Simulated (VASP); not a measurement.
# Ga16Sb16H (a cell with a defect) in VASP: notebook

Ga16Sb16H (a cell with a defect) is run at these levels: PBE; tasks: single point.

Program: VASP 6.6.1. These are calculated values, not measurements. Logs are shortened: lines on timing, memory, paths and dates and some standing lists are left out, and cuts for length are marked.

**1. The cell of the first run**

The cell holds a defect, 33 atoms: a = 10.622 Å, b = 10.622 Å, c = 10.622 Å, α = 109.47°, β = 109.47°, γ = 109.47°.

**2. Single point, PBE**

Contents of INCAR:

```
SYSTEM = Ga16Sb16H
PREC     = Accurate       ! precision mode
ENCUT    = 400            ! plane-wave cutoff, eV
EDIFF    = 1E-6           ! SCF threshold, eV
ISMEAR   = -1             ! smearing method
SIGMA    = 0.01           ! smearing width, eV
LREAL    = Auto         
LASPH    = .True.         ! aspherical terms in the spheres
NELM     = 120            ! most SCF steps
ALGO     = Normal         ! electronic algorithm
ISIF     = 2              ! what is computed and relaxed
LWAVE    = .False.        ! write WAVECAR
LCHARG   = .False.        ! write CHGCAR
GGA      = PE             ! functional
NBANDS   = 166            ! bands
NELECT   = 288.0        
GGA_COMPAT= .False.
```

Contents of KPOINTS:

```
Automatic mesh
0
Gamma
  1 1 1
  0 0 0
```

Contents of POSCAR:

```
Ga16Sb16H
1.0
   -6.1326088200      6.1326088200     -6.1326088200
    6.1326088200      6.1326088200      6.1326088200
    6.1326088200     -6.1326088200     -6.1326088200
Ga Sb H
16 16 1
Direct
   -0.0018492291      0.0011417816     -0.0201056555
   -0.0164958107      0.2397475045      0.7361634576
    0.0222320650      0.5262188557      0.5306821408
   -0.0071105667      0.7380756111      0.2343882281
    0.2480848161      0.0059589602      0.7361347538
    0.2327375649      0.2372872125      0.4794737674
    0.2409896783      0.5049487664      0.2362062206
    0.2700835594      0.7662089760      0.0208586347
    0.5200449685      0.0226204947      0.5174901113
    0.4806554686      0.2458053230      0.2367687438
    0.4925923049      0.5027903870     -0.0181615672
    0.4916923324      0.7399931023      0.7274060342
    0.7587425833     -0.0062964498      0.2441128896
    0.7423382677      0.2388113636      0.0233670585
    0.7542570305      0.5004470572      0.7554503208
    0.7355677637      0.7203362953      0.4792705711
   -0.0014529079     -0.0130944715      0.2235092764
   -0.0098766866      0.2544430605     -0.0055257641
    0.0202983057      0.5153324299      0.7797090786
    0.0035806191      0.7539976250      0.4910243261
    0.2507183898     -0.0024413246     -0.0170710094
    0.2411196127      0.2545924199      0.7363844440
    0.2429948407      0.4930819051      0.4811371098
    0.2690094180      0.7746201175      0.2728916112
    0.5047240336      0.0020844262      0.7564089007
    0.5019735797      0.2625597373      0.5024337119
    0.4836958944      0.4889350316      0.2226712936
    0.5102779159      0.7607278936     -0.0110672632
    0.7491390443     -0.0196899401      0.4896881632
    0.7584977293      0.2625815232      0.3318700731
    0.7443277266      0.4839761507     -0.0011151902
    0.7512036002      0.7447562605      0.7406143446
    0.7498182467      0.2470701939      0.4902821064
```

Potentials or basis: VASP PAW PBE potentials, release 64 (Ga_d, Sb, H).

Launch:

```bash
$ cat potpaw_PBE.64/Ga_d/POTCAR potpaw_PBE.64/Sb/POTCAR potpaw_PBE.64/H/POTCAR > POTCAR
$ mpirun -np 1 vasp_gam > vasp.out
```

OUTCAR:

```text
SYSTEM = Ga16Sb16H
   PREC = Accurate
   ENCUT = 400
   EDIFF = 1E-6
   ISMEAR = -1
   LREAL = Auto
   LASPH = .True.
   NELM = 120
   ISIF = 2
   GGA = PE
   NELECT = 288.0

 ion  position               nearest neighbor table
   1  0.998  0.001  0.980-  32 2.63  17 2.64  18 2.67  21 2.69
   2  0.984  0.240  0.736-  29 2.63  18 2.67  19 2.67  22 2.69
   3  0.022  0.526  0.531-  20 2.65  30 2.65  23 2.67  19 2.69
   4  0.993  0.738  0.234-  31 2.62  20 2.64  17 2.67  24 2.69
   5  0.248  0.006  0.736-  20 2.63  21 2.64  22 2.67  25 2.68
   6  0.233  0.237  0.479-  17 2.63  22 2.64  23 2.68  26 2.70
[... 17 lines left out ...]
  24  0.269  0.775  0.273-   9 2.63   8 2.65   7 2.66   4 2.69
  25  0.505  0.002  0.756-  14 2.64  12 2.65   9 2.67   5 2.68
  26  0.502  0.263  0.502-  15 2.64   9 2.67  10 2.69   6 2.70  30 3.74
  27  0.484  0.489  0.223-  10 2.63  16 2.63  11 2.64   7 2.69
  28  0.510  0.761  0.989-  13 2.62  12 2.65  11 2.66   8 2.70
  29  0.749  0.980  0.490-   2 2.63  16 2.68  13 2.69   9 2.71
  30  0.758  0.263  0.332-  33 1.77   3 2.65  13 2.69  10 2.70  14 3.14  26 3.74
  31  0.744  0.484  0.999-   4 2.62  15 2.68  14 2.70  11 2.70
  32  0.751  0.745  0.741-   1 2.63  16 2.64  15 2.66  12 2.70
  33  0.750  0.247  0.490-  30 1.77

  LATTYP: Found a body centered cubic cell.
 ALAT       =    12.2652176400

  Lattice vectors:

 A1 = (  -6.1326088200,   6.1326088200,  -6.1326088200)
 A2 = (   6.1326088200,   6.1326088200,   6.1326088200)
 A3 = (   6.1326088200,  -6.1326088200,  -6.1326088200)

Analysis of symmetry for initial positions (statically):
=====================================================================
 Subroutine PRICEL returns:
 Original cell was already a primitive cell.

 Routine SETGRP: Setting up the symmetry group for a
 body centered cubic supercell.

 Subroutine GETGRP returns: Found  1 space group operations
 (whereof  1 operations were pure point group operations)
 out of a pool of 48 trial point group operations.

The static configuration has the point symmetry C_1 .

Analysis of symmetry for dynamics (positions and initial velocities):
=====================================================================
 Subroutine PRICEL returns:
 Original cell was already a primitive cell.

 Routine SETGRP: Setting up the symmetry group for a
 body centered cubic supercell.

 Subroutine GETGRP returns: Found  1 space group operations
 (whereof  1 operations were pure point group operations)
 out of a pool of 48 trial point group operations.

The dynamic configuration has the point symmetry C_1 .

 Subroutine INISYM returns: Found  1 space group operations
 (whereof  1 operations are pure point group operations),
 and found     1 'primitive' translations

----------------------------------------------------------------------------------------

                                     Primitive cell

  volume of cell :     922.5625

  direct lattice vectors                    reciprocal lattice vectors
    -6.132608820  6.132608820 -6.132608820     0.000000000  0.081531370 -0.081531370
     6.132608820  6.132608820  6.132608820     0.081531370  0.081531370  0.000000000
     6.132608820 -6.132608820 -6.132608820     0.081531370  0.000000000 -0.081531370

  length of vectors
    10.621990059 10.621990059 10.621990059     0.115302769  0.115302769  0.115302769

  position of ions in fractional coordinates (direct lattice)
     0.998150771  0.001141782  0.979894345
     0.983504189  0.239747505  0.736163458
     0.022232065  0.526218856  0.530682141
     0.992889433  0.738075611  0.234388228
     0.248084816  0.005958960  0.736134754
     0.232737565  0.237287213  0.479473767
[... 25 lines left out ...]
     0.751203600  0.744756260  0.740614345
     0.749818247  0.247070194  0.490282106

  ion indices of the primitive-cell ions
   primitive index   ion index
                 1           1
                 2           2
                 3           3
                 4           4
                 5           5
                 6           6
[... 25 lines left out ...]
                32          32
                33          33

----------------------------------------------------------------------------------------

 KPOINTS: Automatic mesh

Automatic generation of k-mesh.
 Grid dimensions read from file:
 generate k-points for:    1    1    1

 Generating k-lattice:

  Cartesian coordinates                     Fractional coordinates (reciprocal lattice)
     0.000000000  0.081531370 -0.081531370     1.000000000  0.000000000  0.000000000
     0.081531370  0.081531370  0.000000000     0.000000000  1.000000000  0.000000000
     0.081531370  0.000000000 -0.081531370     0.000000000  0.000000000  1.000000000

  Length of vectors
     0.115302769  0.115302769  0.115302769

  Shift w.r.t. Gamma in fractional coordinates (k-lattice)
     0.000000000  0.000000000  0.000000000

 Subroutine IBZKPT returns following result:
 ===========================================

 Found      1 irreducible k-points:

 Following reciprocal coordinates:
            Coordinates               Weight
  0.000000  0.000000  0.000000      1.000000
   k-points           NKPTS =      1   k-points in BZ     NKDIM =      1   number of bands    NBANDS=    166
   number of dos      NEDOS =    301   number of ions     NIONS =     33
   total plane-waves  NPLWV = 343000
   dimension x,y,z NGX =    70 NGY =   70 NGZ =   70
   dimension x,y,z NGXF=   140 NGYF=  140 NGZF=  140
   ions per type =              16  16   1
   NGX,Y,Z   is equivalent  to a cutoff of  10.96, 10.96, 10.96 a.u.
   NGXF,Y,Z  is equivalent  to a cutoff of  21.91, 21.91, 21.91 a.u.
 SYSTEM =  Ga16Sb16H
   PREC   = accura    normal or accurate (medium, high low for compatibility)
   ISTART =      0    job   : 0-new  1-cont  2-samecut
   ICHARG =      2    charge: 1-file 2-atom 10-const
   ISPIN  =      1    spin polarized calculation?
   LNONCOLLINEAR =      F non collinear calculations
   LSORBIT =      F    spin-orbit coupling
   LASPH  =      T    aspherical Exc in radial PAW
   ENCUT  =  400.0 eV  29.40 Ry    5.42 a.u.  17.32 17.32 17.32*2*pi/ulx,y,z
   NELM   =    120;   NELMIN=  2; NELMDL= -5     # of ELM steps
   EDIFF  = 0.1E-05   stopping-criterion for ELM
   LREAL  =      T    real-space projection
   EDIFFG = 0.1E-04   stopping-criterion for IOM
   NSW    =      0    number of steps for IOM
[... 5 lines left out ...]
   TEBEG  =    0.0;   TEEND  =   0.0 temperature during run
   PSTRESS=    0.0 pullay stress
   NELECT =     288.0000    total number of electrons
   NUPDOWN=      -1.0000    fix difference up-down
   EMIN   =  10.00;   EMAX   =-10.00  energy-range for DOS
   EFERMI =   0.00;   METHOD = LEGACY
   ISMEAR =    -1;   SIGMA  =   0.01  broadening in eV -4-tet -1-fermi 0-gaus
   EFERMI_NEDOS =   21; number of points for ismear=-14 and -15
   IALGO  =     38    algorithm
   IMIX   =      4    mixing-type and parameters
     AMIX     =   0.40;   BMIX     =  1.00
     AMIX_MAG =   1.60;   BMIX_MAG =  1.00
  volume/ion in A,a.u.               =      27.96       188.66
  Fermi-wavevector in a.u.,A,eV,Ry     =   1.110556  2.098646 16.780531  1.233334
  Thomas-Fermi vector in A             =   2.247109
   LORBIT       =      0    0 simple, 1 ext, 2 COOP (PROOUT), +10 PAW based schemes
   GGA     = PE    functional components
   LHFCALC =     F    Hartree Fock is set to
   AEXX    =    0.0000 exact exchange contribution
   IVDW    =     0    specifies the selected vdW correction
   LEPSILON=     F    determine dielectric tensor
   LRPA    =     F    only Hartree local field effects (RPA)
 non-spin polarized calculation
  energy-cutoff  :      400.00
  volume of cell :      922.56
 maximum number of plane-waves:      8379
 NGX is ok and might be reduce to    70
   NGX = 35   NGY = 35   NGZ = 35

 number of electron     287.9999992 magnetization

 Free energy of the ion-electron system (eV)
  ---------------------------------------------------
  ext. energy  EPLUGINS =         0.00000000
  ---------------------------------------------------
  free energy    TOTEN  =      -120.06352387 eV

  energy without entropy =     -120.06230349  energy(sigma->0) =     -120.06291368

 E-fermi :   4.8889     XC(G=0):  -9.0564

 val. band max:        4.8356232825   @ k =   0.0000   0.0000   0.0000
 cond. band min:       4.9422367571   @ k =   0.0000   0.0000   0.0000
 fundamental gap:      0.1066134746
 Fermi energy:         4.8889300277

 k-point     1 :       0.0000    0.0000    0.0000
  band No.  band energies     occupation
      1     -10.2316      2.00000
      2     -10.2288      2.00000
      3     -10.2244      2.00000
      4     -10.2198      2.00000
      5     -10.2147      2.00000
      6     -10.2128      2.00000
[... 148 lines left out ...]
    155       6.7122      0.00000
    156       6.7268      0.00000
 [bands above 156 left out]

------------------------ aborting loop because EDIFF is reached ----------------------------------------

  FORCE on cell =-STRESS in cart. coord.  units (eV):
  Direction    XX          YY          ZZ          XY          YZ          ZX
  --------------------------------------------------------------------------------------
  -------------------------------------------------------------------------------------
  Total       12.9704547     15.2681819     10.3826729      5.9436680     -2.3012543     -4.1652997
  in kB       22.5252698     26.5156408     18.0311727     10.3221305     -3.9964964     -7.2337094
  external PRESSURE =      22.3573611 kB  Pullay stress =       0.0000000 kB

 VOLUME and BASIS-vectors are now :
 -----------------------------------------------------------------------------
  energy-cutoff  :      400.00
  volume of cell :      922.56
      direct lattice vectors                 reciprocal lattice vectors
    -6.132608820  6.132608820 -6.132608820     0.000000000  0.081531370 -0.081531370
     6.132608820  6.132608820  6.132608820     0.081531370  0.081531370  0.000000000
     6.132608820 -6.132608820 -6.132608820     0.081531370  0.000000000 -0.081531370

 POSITION                                       TOTAL-FORCE (eV/Angst)
 -----------------------------------------------------------------------------------
     -0.10496      0.11896    -12.12357        -0.007195      0.006616     -0.005652
     -0.04657      2.98712     -9.07577        -0.001432      0.007689     -0.010521
      6.34522      0.10897     -0.16371        -0.010823      0.004150     -0.003679
     -0.12526      9.17792     -3.00008        -0.006704      0.011168     -0.013374
      3.02956     -2.95648     -5.99929        -0.003134      0.002026     -0.007746
      2.96833     -0.05795     -2.91252        -0.002278      0.010266     -0.008501
[... 25 lines left out ...]
      4.50236      4.63224     -4.58144         0.003350     -0.008425      0.006028
     -0.07645      3.10682     -6.08987         0.039054     -0.050276     -0.037946
 -----------------------------------------------------------------------------------
    total drift:                               -0.009678      0.007699      0.012465

  FREE ENERGIE OF THE ION-ELECTRON SYSTEM (eV)
  ---------------------------------------------------
  free  energy   TOTEN  =      -120.0635238723 eV

  energy  without entropy=     -120.0623034862  energy(sigma->0) =     -120.06291368
```

It took 4.8 min on 1 thread of Intel Xeon Platinum 8488C (Sapphire Rapids), shared host; peak memory 0.67 GiB.

What came out:

| Quantity | Value |
| --- | --- |
| Free energy | -120.0635 eV |
| Largest force | 0.074 eV/Å |

Forces in eV/Å, atoms in the order of the input:
```
Ga  -0.007  0.007 -0.006
Ga  -0.001  0.008 -0.011
Ga  -0.011  0.004 -0.004
Ga  -0.007  0.011 -0.013
Ga  -0.003  0.002 -0.008
Ga  -0.002  0.010 -0.009
Ga  -0.005 -0.001  0.001
Ga  -0.002  0.012  0.001
Ga  -0.010  0.000 -0.004
Ga   0.002  0.010 -0.010
Ga  -0.006  0.004 -0.006
Ga  -0.006  0.010 -0.013
Ga  -0.003  0.009 -0.005
Ga   0.006 -0.003 -0.012
Ga  -0.002  0.002 -0.001
Ga   0.001  0.011 -0.006
Sb  -0.005 -0.006  0.012
Sb   0.006 -0.007  0.010
Sb   0.002 -0.005  0.000
Sb   0.008 -0.011  0.006
Sb  -0.007 -0.020  0.008
Sb  -0.001  0.000  0.019
Sb   0.002 -0.006 -0.001
Sb   0.019 -0.007  0.002
Sb  -0.004  0.002  0.001
Sb   0.005  0.001  0.013
Sb   0.004  0.001  0.010
Sb   0.008 -0.006  0.015
Sb   0.004 -0.004  0.007
Sb  -0.025  0.042  0.035
Sb  -0.004 -0.009 -0.001
Sb   0.003 -0.008  0.006
H    0.039 -0.050 -0.038
```

Caveat: the k points lie up to 0.72 Å⁻¹ apart; the cell carries a net charge on a neutralising background, which shifts energy and pressure; the cell is charged against a uniform background, so pressure and absolute levels hang on convention; spin-orbit coupling is left out, which moves the levels of the heavy elements.

(Continued in part 2 of 2.)
